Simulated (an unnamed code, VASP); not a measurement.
# One calculation of Pt2Br3, two programs

```
Pt Br
1.0
     3.97851    0.00000    0.00000
    -1.98925    3.44549    0.00000
     0.00000    0.00000    9.48686
Pt Br
2 3
Direct
  0.33333 0.66667 0.15842
  0.66667 0.33333 0.84158
  0.00000 0.00000 0.00000
  0.33333 0.66667 0.70893
  0.66667 0.33333 0.29107
```

Alike in both runs: functional PBE; k mesh 12 × 12 × 4; occupations gaussian, width 0.1 eV; no spin polarisation.

The unnamed code relaxed the structure, and its values are those at the end. VASP's run is a single point on that final structure, the one shown.

```csv
,VASP,unnamed code
version,VASP 6.6.1,unnamed code
potentials or method,"VASP PAW PBE potentials, release 64 (Pt, Br)","scalar-relativistic, plane waves, PAW"
plane-wave cutoff (eV),500,420
valence electrons in the cell,41,57
```

```tsv
	VASP	unnamed code	unnamed code less VASP
gap on the k mesh at the Fermi level (eV)	none	none	-
pressure (GPa)	-0.1	0.0	+0.06
```

A gap of «none» marks a metal or a gap that the smearing closes. With one functional, cell and mesh, what is left measures potentials, basis and numerics. VASP's potentials hold 41 valence electrons a cell and the unnamed code's 57, so a difference there can come from the potentials and not from the codes.

Neither program's run includes spin-orbit coupling.

How long it took:

|  | unnamed code | VASP |
| --- | --- | --- |
| wall time | 53 s | not given |
| run on | 1 thread | 1 core |
| processor | Intel Xeon 6975P-C (Granite Rapids) | Intel Xeon 6975P-C (Granite Rapids) |
| launch command | `dft run input.yaml --threads 1 --pin off --max-ram 2560MiB --backend cpu --events-out ev --progress --plain --runs-dir out` | `mpirun -np 1 vasp_std > vasp.out` |

Each time is that of a single run on a shared host, so it is rough. The unnamed code's time covers its whole relaxation, of 7 steps. The unnamed code was a development build.
